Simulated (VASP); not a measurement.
# Ta3B2N (P4/mmm) in VASP: notebook

Ta3B2N is run at these levels: PBE; tasks: relaxation of cell and atoms, single point.

Everything below comes from runs of VASP 6.6.1. Logs are shortened: lines on timing, memory, paths and dates and some standing lists are left out, and cuts for length are marked.

## 1. The cell of the first run

It takes space group P4/mmm (No. 123, tetragonal). Conventional cell: a = 3.800 Å, b = 3.800 Å, c = 6.413 Å, α = 90.00°, β = 90.00°, γ = 90.00°. Within 1.9 Å of Ta (site symmetry 4mm) lie 1 N at 1.46 Å and 1 B at 1.75 Å. Within 3.5 Å of Ta (site symmetry 4/mmm) lie 6 B at 2.69 to 3.21 Å and 8 Ta at 3.21 Å. B (site symmetry 4/mmm) has 2 Ta at 1.75 Å within 2.3 Å. Within 3.5 Å of B (site symmetry 4/mmm) lie 4 N at 2.69 Å and 10 Ta at 3.06 to 3.21 Å. N (site symmetry 4/mmm) has 2 Ta at 1.46 Å within 1.9 Å.

The cell was generated, and may not be a known phase.

## 2. Relaxation of cell and atoms, PBE

INCAR reads:

```
SYSTEM = Ta3B2N
  PREC = Accurate
  ENCUT = 800
  EDIFF = 1E-7
  ISMEAR = 0
  SIGMA = 0.1
  LREAL = .False.
  LASPH = .True.
  NELM = 300
  ALGO = All
  ISIF = 3
  LWAVE = .False.
  LCHARG = .False.
  GGA = PE
  IBRION = 2
  NSW = 90
  EDIFFG = -0.04
  GGA_COMPAT = .False.
  NELMIN = 4
  ISEARCH = 1
  KPAR = 4
```

KPOINTS reads:

```
Automatic mesh
0
Gamma
  4 4 4
  0 0 0
```

POSCAR reads:

```
Ta3B2N
1.0
    3.7995980100      0.0000000000      0.0000000000
    0.0000000000      3.7995980100      0.0000000000
    0.0000000000      0.0000000000      6.4126786900
Ta B N
3 2 1
Direct
    0.0000000000      0.0000000000      0.2270120100
    0.0000000000      0.0000000000      0.7729879900
    0.5000000000      0.5000000000      0.5000000000
    0.0000000000      0.0000000000      0.5000000000
    0.5000000000      0.5000000000      0.0000000000
    0.0000000000      0.0000000000      0.0000000000
```

Potentials or basis: VASP PAW PBE potentials, release 64 (Ta_pv, B, N).

The run is started by

```bash
> cat potpaw_PBE.64/Ta_pv/POTCAR potpaw_PBE.64/B/POTCAR potpaw_PBE.64/N/POTCAR > POTCAR
> mpirun -np 4 vasp_std > vasp.out
```

OUTCAR:

```text
SYSTEM = Ta3B2N
   PREC = Accurate
   ENCUT = 800
   EDIFF = 1E-7
   ISMEAR = 0
   LREAL = .False.
   LASPH = .True.
   NELM = 300
   ISIF = 3
   GGA = PE
   IBRION = 2
   NSW = 90
   EDIFFG = -0.04
   NELMIN = 4

 ion  position               nearest neighbor table
   1  0.000  0.000  0.227-   6 1.46   4 1.75   2 2.91   3 3.21   3 3.21   3 3.21   3 3.21   2 3.50

   2  0.000  0.000  0.773-   6 1.46   4 1.75   1 2.91   3 3.21   3 3.21   3 3.21   3 3.21   1 3.50

   3  0.500  0.500  0.500-   4 2.69   4 2.69   4 2.69   4 2.69   2 3.21   2 3.21   1 3.21   2 3.21
                             1 3.21   1 3.21   2 3.21   1 3.21
   4  0.000  0.000  0.500-   1 1.75   2 1.75   3 2.69   3 2.69   3 2.69   3 2.69
   5  0.500  0.500  0.000-
   6  0.000  0.000  0.000-   1 1.46   2 1.46

  LATTYP: Found a simple tetragonal cell.
 ALAT       =     3.7995980100
 C/A-ratio  =     1.6877255628

  Lattice vectors:

 A1 = (   3.7995980100,   0.0000000000,   0.0000000000)
 A2 = (   0.0000000000,   3.7995980100,   0.0000000000)
 A3 = (   0.0000000000,   0.0000000000,   6.4126786900)

Analysis of symmetry for initial positions (statically):
=====================================================================
 Subroutine PRICEL returns:
 Original cell was already a primitive cell.

 Routine SETGRP: Setting up the symmetry group for a
 simple tetragonal supercell.

 Subroutine GETGRP returns: Found 16 space group operations
 (whereof 16 operations were pure point group operations)
 out of a pool of 16 trial point group operations.

The static configuration has the point symmetry D_4h.

Analysis of symmetry for dynamics (positions and initial velocities):
=====================================================================
 Subroutine PRICEL returns:
 Original cell was already a primitive cell.

 Routine SETGRP: Setting up the symmetry group for a
 simple tetragonal supercell.

 Subroutine GETGRP returns: Found 16 space group operations
 (whereof 16 operations were pure point group operations)
 out of a pool of 16 trial point group operations.

The dynamic configuration has the point symmetry D_4h.

 Subroutine INISYM returns: Found 16 space group operations
 (whereof 16 operations are pure point group operations),
 and found     1 'primitive' translations

----------------------------------------------------------------------------------------

                                     Primitive cell

  volume of cell :      92.5795

  direct lattice vectors                    reciprocal lattice vectors
     3.799598010  0.000000000  0.000000000     0.263185736  0.000000000  0.000000000
     0.000000000  3.799598010  0.000000000     0.000000000  0.263185736  0.000000000
     0.000000000  0.000000000  6.412678690     0.000000000  0.000000000  0.155941074

  length of vectors
     3.799598010  3.799598010  6.412678690     0.263185736  0.263185736  0.155941074

  position of ions in fractional coordinates (direct lattice)
     0.000000000  0.000000000  0.227012010
     0.000000000  0.000000000  0.772987990
     0.500000000  0.500000000  0.500000000
     0.000000000  0.000000000  0.500000000
     0.500000000  0.500000000  0.000000000
     0.000000000  0.000000000  0.000000000

  ion indices of the primitive-cell ions
   primitive index   ion index
                 1           1
                 2           2
                 3           3
                 4           4
                 5           5
                 6           6

----------------------------------------------------------------------------------------

 KPOINTS: Automatic mesh

Automatic generation of k-mesh.
 Grid dimensions read from file:
 generate k-points for:    4    4    4

 Generating k-lattice:

  Cartesian coordinates                     Fractional coordinates (reciprocal lattice)
     0.065796434  0.000000000  0.000000000     0.250000000  0.000000000  0.000000000
     0.000000000  0.065796434  0.000000000     0.000000000  0.250000000  0.000000000
     0.000000000  0.000000000  0.038985268     0.000000000  0.000000000  0.250000000

  Length of vectors
     0.065796434  0.065796434  0.038985268

  Shift w.r.t. Gamma in fractional coordinates (k-lattice)
     0.000000000  0.000000000  0.000000000

 Subroutine IBZKPT returns following result:
 ===========================================

 Found     18 irreducible k-points:

 Following reciprocal coordinates:
            Coordinates               Weight
  0.000000  0.000000  0.000000      1.000000
  0.250000  0.000000  0.000000      4.000000
  0.500000  0.000000  0.000000      2.000000
  0.250000  0.250000  0.000000      4.000000
  0.500000  0.250000  0.000000      4.000000
  0.500000  0.500000  0.000000      1.000000
[... 10 lines left out ...]
  0.500000  0.250000  0.500000      4.000000
  0.500000  0.500000  0.500000      1.000000
   k-points           NKPTS =     18   k-points in BZ     NKDIM =     18   number of bands    NBANDS=     26
   number of dos      NEDOS =    301   number of ions     NIONS =      6
   total plane-waves  NPLWV =  77760
   dimension x,y,z NGX =    36 NGY =   36 NGZ =   60
   dimension x,y,z NGXF=    72 NGYF=   72 NGZF=  120
   ions per type =               3   2   1
   NGX,Y,Z   is equivalent  to a cutoff of  15.75, 15.75, 15.55 a.u.
   NGXF,Y,Z  is equivalent  to a cutoff of  31.50, 31.50, 31.11 a.u.
 SYSTEM =  Ta3B2N
   PREC   = accura    normal or accurate (medium, high low for compatibility)
   ISTART =      0    job   : 0-new  1-cont  2-samecut
   ICHARG =      2    charge: 1-file 2-atom 10-const
   ISPIN  =      1    spin polarized calculation?
   LNONCOLLINEAR =      F non collinear calculations
   LSORBIT =      F    spin-orbit coupling
   LASPH  =      T    aspherical Exc in radial PAW
   ENCUT  =  800.0 eV  58.80 Ry    7.67 a.u.   8.76  8.76 14.79*2*pi/ulx,y,z
   NELM   =    300;   NELMIN=  4; NELMDL= -5     # of ELM steps
   EDIFF  = 0.1E-06   stopping-criterion for ELM
   LREAL  =      F    real-space projection
   EDIFFG = -.4E-01   stopping-criterion for IOM
   NSW    =     90    number of steps for IOM
   IBRION =      2    ionic relax: 0-MD 1-quasi-New 2-CG
   NFREE  =      1    steps in history (QN), initial steepest desc. (CG)
   ISIF   =      3    stress and relaxation
   ISYM   =      2    0-nonsym 1-usesym 2-fastsym
   POTIM  = 0.5000    time-step for ionic-motion
   TEBEG  =    0.0;   TEEND  =   0.0 temperature during run
   PSTRESS=    0.0 pullay stress
   NELECT =      44.0000    total number of electrons
   NUPDOWN=      -1.0000    fix difference up-down
   EMIN   =  10.00;   EMAX   =-10.00  energy-range for DOS
   EFERMI =   0.00;   METHOD = LEGACY
   ISMEAR =     0;   SIGMA  =   0.10  broadening in eV -4-tet -1-fermi 0-gaus
   EFERMI_NEDOS =   21; number of points for ismear=-14 and -15
   IALGO  =     58    algorithm
   IMIX   =      4    mixing-type and parameters
     AMIX     =   0.40;   BMIX     =  1.00
     AMIX_MAG =   1.60;   BMIX_MAG =  1.00
  volume/ion in A,a.u.               =      15.43       104.13
  Fermi-wavevector in a.u.,A,eV,Ry     =   1.277578  2.414273 22.207508  1.632206
  Thomas-Fermi vector in A             =   2.410170
   LORBIT       =      0    0 simple, 1 ext, 2 COOP (PROOUT), +10 PAW based schemes
   GGA     = PE    functional components
   LHFCALC =     F    Hartree Fock is set to
   AEXX    =    0.0000 exact exchange contribution
   IVDW    =     0    specifies the selected vdW correction
   LEPSILON=     F    determine dielectric tensor
   LRPA    =     F    only Hartree local field effects (RPA)
 conjugate gradient relaxation of ions
 non-spin polarized calculation
 Gauss-broadening in eV      SIGMA  =   0.10
  energy-cutoff  :      800.00
  volume of cell :       92.58
 maximum number of plane-waves:      4789
 NGX is ok and might be reduce to    36

--------------------------------------- Ionic step        1  -------------------------------------------

 number of electron      44.0000005 magnetization

 Free energy of the ion-electron system (eV)
  ---------------------------------------------------
  ext. energy  EPLUGINS =         0.00000000
  ---------------------------------------------------
  free energy    TOTEN  =       -34.24888572 eV

  energy without entropy =      -34.24234379  energy(sigma->0) =      -34.24561476

------------------------ aborting loop because EDIFF is reached ----------------------------------------

  FORCE on cell =-STRESS in cart. coord.  units (eV):
  Direction    XX          YY          ZZ          XY          YZ          ZX
  --------------------------------------------------------------------------------------
  -------------------------------------------------------------------------------------
  Total      -13.9918613    -13.9918613    134.0511139      0.0000000      0.0000000      0.0000000
  in kB     -242.1426506   -242.1426506   2319.8837689      0.0000000      0.0000000      0.0000000
  external PRESSURE =     611.8661559 kB  Pullay stress =       0.0000000 kB
[... 2220 lines left out ...]
     25      13.2158      0.00000
     26      13.6659      0.00000

[... ionic steps 4 to 38 ...]

--------------------------------------- Ionic step       39  -------------------------------------------

 number of electron      44.0000000 magnetization

------------------------ aborting loop because EDIFF is reached ----------------------------------------

  FORCE on cell =-STRESS in cart. coord.  units (eV):
  Direction    XX          YY          ZZ          XY          YZ          ZX
  --------------------------------------------------------------------------------------
  -------------------------------------------------------------------------------------
  Total       -0.1745131     -0.1745131      0.3155804      0.0000000     -0.0000000      0.0000000
  in kB       -3.4873606     -3.4873606      6.3063612      0.0000000     -0.0000000      0.0000000
  external PRESSURE =      -0.2227867 kB  Pullay stress =       0.0000000 kB
[... 65 lines left out ...]
  energy  without entropy=      -54.7506533570  energy(sigma->0) =      -54.76431737

--------------------------------------- Ionic step       41  -------------------------------------------

 number of electron      44.0000003 magnetization

 Free energy of the ion-electron system (eV)
  ---------------------------------------------------
  ext. energy  EPLUGINS =         0.00000000
  ---------------------------------------------------
  free energy    TOTEN  =       -54.77847470 eV

  energy without entropy =      -54.75134515  energy(sigma->0) =      -54.76490992

 E-fermi :   5.7749     XC(G=0): -12.1403

 val. band max:        5.7339795050   @ k =   0.5000   0.2500   0.0000
 cond. band min:       5.8332591915   @ k =   0.5000   0.2500   0.2500
 fundamental gap:      0.0992796865
 Fermi energy:         5.7748986330

 k-point     1 :       0.0000    0.0000    0.0000
  band No.  band energies     occupation
      1     -29.1821      2.00000
      2     -29.1613      2.00000
      3     -28.8083      2.00000
      4     -28.8083      2.00000
      5     -28.8023      2.00000
      6     -28.8023      2.00000
[... 544 lines left out ...]
  FREE ENERGIE OF THE ION-ELECTRON SYSTEM (eV)
  ---------------------------------------------------
  free  energy   TOTEN  =       -54.7784746957 eV

  energy  without entropy=      -54.7513472928  energy(sigma->0) =      -54.76491099

 reached required accuracy - stopping structural energy minimisation
```

It took 48 min on 4 MPI ranks of Intel Xeon 6975P-C (Granite Rapids), shared host; peak memory 0.38 GiB.

Results:

| Quantity | Value |
| --- | --- |
| Free energy | -54.7785 eV |
| Relaxed volume | 13.35 Å³/atom |
| Relaxed cell | a = 3.044 Å, b = 3.044 Å, c = 8.650 Å, α = 90.00°, β = 90.00°, γ = 90.00° |
| Space group after relaxing (to 0.1 Å) | P4/mmm (No. 123) |
| Pressure after relaxing | 0.2 GPa |
| Largest force after relaxing | 0.008 eV/Å |
| Band gap on the k mesh | zero (bands 22 and 23 overlap by 1.06 eV) |

Forces on the atoms (eV/Å):
```
Ta   0.000  0.000 -0.008
Ta   0.000  0.000  0.008
Ta   0.000  0.000  0.000
B    0.000  0.000  0.000
B    0.000  0.000  0.000
N    0.000  0.000  0.000
```

Final structure:
```
CELL_PARAMETERS angstrom
3.04355 0.00000 0.00000
0.00000 3.04355 0.00000
0.00000 0.00000 8.65027
ATOMIC_POSITIONS crystal
Ta 0.00000 0.00000 0.22624
Ta 0.00000 0.00000 0.77376
Ta 0.50000 0.50000 0.50000
B 0.00000 0.00000 0.50000
B 0.50000 0.50000 0.00000
N 0.00000 0.00000 0.00000
```

Levels at points of the mesh, in eV from the Fermi level:
```csv
k point,band 19,band 20,band 21,band 22,band 23,band 24,band 25,band 26
"(0.00, 0.00, 0.00)",-2.30,-1.96,-1.24,0.89,0.89,1.69,1.69,2.02
"(0.50, 0.00, 0.00)",-2.74,-1.74,-1.56,-0.94,0.67,0.92,1.80,2.41
"(0.50, 0.50, 0.00)",-1.72,-1.72,-1.63,0.10,1.50,1.50,3.05,3.62
"(0.00, 0.00, 0.50)",-2.08,-1.14,-0.36,-0.19,1.05,1.05,1.46,1.46
"(0.50, 0.00, 0.50)",-2.43,-2.32,-1.50,-1.18,0.42,1.38,1.76,2.62
"(0.50, 0.50, 0.50)",-2.18,-2.18,-1.10,-0.78,1.28,1.28,1.46,4.07
```

Caveat: the k points lie up to 0.52 Å⁻¹ apart in the final cell, too coarse for converged energies and pressures of a metal; a cell axis changed by over 15 % at a fixed basis, so the end point is rough; spin-orbit coupling is left out, which moves the levels of the heavy elements.

## 3. Single point, PBE, collinear spin

This run uses another cell than the first one, of 13.25 Å³/atom.

INCAR reads:

```
PREC = Accurate ; ENCUT = 600
EDIFF = 1E-6 ; ISMEAR = 0
SIGMA = 0.1 ; LREAL = F
LASPH = T ; NELM = 200
ALGO = Normal ; ISIF = 2
LWAVE = F ; LCHARG = F
ISPIN = 2 ; MAGMOM = 1 1 1 0 0 0
LORBIT = 11 ; LMAXMIX = 4
GGA = PE ; NBANDS = 35
GGA_COMPAT = F
```

KPOINTS reads:

```
regular mesh
0
Gamma
  6 6 2
```

POSCAR reads:

```
Ta3B2N
1.0
    3.0202969268      0.0000000000      0.0000000000
    0.0000000000      3.0202969268      0.0000000000
    0.0000000000      0.0000000000      8.7135184732
Ta B N
3 2 1
Direct
    0.0000000000      0.0000000000      0.2252878269
    0.0000000000      0.0000000000      0.7747121731
    0.5000000000      0.5000000000      0.5000000000
    0.0000000000      0.0000000000      0.5000000000
    0.5000000000      0.5000000000      0.0000000000
    0.0000000000      0.0000000000      0.0000000000
```

Potentials or basis: VASP PAW PBE potentials, release 64 (Ta_pv, B, N).

The run is started by

```bash
> cat potpaw_PBE.64/Ta_pv/POTCAR potpaw_PBE.64/B/POTCAR potpaw_PBE.64/N/POTCAR > POTCAR
> mpirun -np 1 vasp_std > vasp.out
```

It took 3.7 min on 1 thread of Oxide Virtual Turin-like, shared host; peak memory 0.25 GiB.

Results (log left out):

```
Free energy                                           : -55.1188 eV
Pressure                                              : 0.4 GPa
Largest force                                         : 0.072 eV/Å
Band gap on the k mesh                                : zero (filled and empty bands overlap)
Net moment                                            : 0.00 μB per cell
Valence electrons inside the program's atomic spheres : Ta 8.81, 9.17 (each value once); B 2.10, 1.41; N 3.67
```

Forces in eV/Å, atoms in the order of the input:
```
Ta   0.000  0.000  0.072
Ta   0.000  0.000 -0.072
Ta   0.000  0.000  0.000
B    0.000  0.000  0.000
B    0.000  0.000  0.000
N    0.000  0.000  0.000
```

Stress tensor (GPa, compression positive):
```
0.21 0.00 0.00
0.00 0.21 0.00
0.00 0.00 0.87
```

Levels at points of the mesh, in eV from the Fermi level:
Spin up:
```tsv
k point	band 19	band 20	band 21	band 22	band 23	band 24	band 25	band 26
(0.00, 0.00, 0.00)	-2.16	-1.74	-1.07	1.18	1.18	2.04	2.04	2.07
(0.50, 0.00, 0.00)	-2.52	-1.59	-1.41	-0.74	0.93	1.26	1.98	2.56
(0.50, 0.50, 0.00)	-1.46	-1.40	-1.40	0.23	1.67	1.67	3.15	3.40
(0.00, 0.00, 0.50)	-1.87	-0.97	-0.21	-0.14	1.39	1.39	1.75	1.75
(0.50, 0.00, 0.50)	-2.23	-2.10	-1.34	-1.00	0.72	1.69	1.93	2.79
(0.50, 0.50, 0.50)	-1.89	-1.89	-0.91	-0.64	1.47	1.47	1.59	4.17
```
Spin down:
| k point | band 20 | band 21 | band 22 | band 23 | band 24 | band 25 |
| --- | --- | --- | --- | --- | --- | --- |
| (0.00, 0.00, 0.00) | -1.74 | -1.07 | 1.18 | 1.18 | 2.04 | 2.04 |
| (0.50, 0.00, 0.00) | -1.59 | -1.41 | -0.74 | 0.93 | 1.26 | 1.98 |
| (0.50, 0.50, 0.00) | -1.40 | -1.40 | 0.23 | 1.67 | 1.67 | 3.15 |
| (0.00, 0.00, 0.50) | -0.97 | -0.21 | -0.14 | 1.39 | 1.39 | 1.75 |
| (0.50, 0.00, 0.50) | -2.10 | -1.34 | -1.00 | 0.72 | 1.69 | 1.93 |
| (0.50, 0.50, 0.50) | -1.89 | -0.91 | -0.64 | 1.47 | 1.47 | 1.59 |

Caveat: the k points lie up to 0.36 Å⁻¹ apart, too coarse for converged energies and pressures of a metal; spin-orbit coupling is left out, which moves the levels of the heavy elements.

The gap in the log of VASP goes by the Fermi energy; the results here count the filled bands.